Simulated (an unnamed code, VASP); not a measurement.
**Ge in VASP and in the unnamed code**

```
Ge
1.0
     2.83750   -2.83750    0.00000
     2.83750    0.00000   -2.83750
     6.25236    6.25236    6.25236
Ge
6
Cartesian
  6.8571 1.1821 1.1821
  4.0196 -1.6554 1.1821
  6.8571 4.0196 4.0196
  8.2759 2.6009 2.6009
  8.2759 -0.2366 -0.2366
  2.6009 -0.2366 -0.2366
```

Alike in both runs: task single point; functional r2SCAN; k mesh 10 × 10 × 4; occupations gaussian, width 0.03 eV; no spin polarisation.

```csv
,VASP,unnamed code
version,VASP 6.6.1,unnamed code
potentials or method,"VASP PAW PBE potentials, release 64 (Ge_d)","scalar-relativistic, plane waves, PAW"
plane-wave cutoff (eV),520,500
valence electrons in the cell,84,84
```

|  | VASP | unnamed code | unnamed code less VASP |
| --- | --- | --- | --- |
| gap on the k mesh at the Fermi level (eV) | none | none | - |
| pressure (GPa) | -1.2 | -1.3 | -0.07 |
| traceless stress, the component that is largest in VASP (GPa) | -1.36 | -1.35 | +0.009 |
| rms of the force components (eV/Å) | 0.352 | 0.350 | -0.0026 |

VASP's potentials were made for PBE, not for r2SCAN. Atom by atom the forces differ by 0.004 eV/Å (rms over components). A gap of «none» marks a metal or a gap that the smearing closes.

Time and hardware:

|  | VASP | unnamed code |
| --- | --- | --- |
| wall time | not given | 20 s |
| run on | 1 core | 2 threads |
| processor | Intel Xeon 6975P-C (Granite Rapids) | Intel Xeon Platinum 8488C (Sapphire Rapids) |
| launch command | `mpirun -np 1 vasp_std > vasp.out` | `dft run input.yaml --threads 2 --pin off --max-ram 5120MiB --backend cpu --events-out ev --progress --plain --runs-dir out` |

Each time is that of a single run on a shared host, so it is rough. A run may also have computed things that aren't shown. The unnamed code was a development build. These times show the scale of the cost.
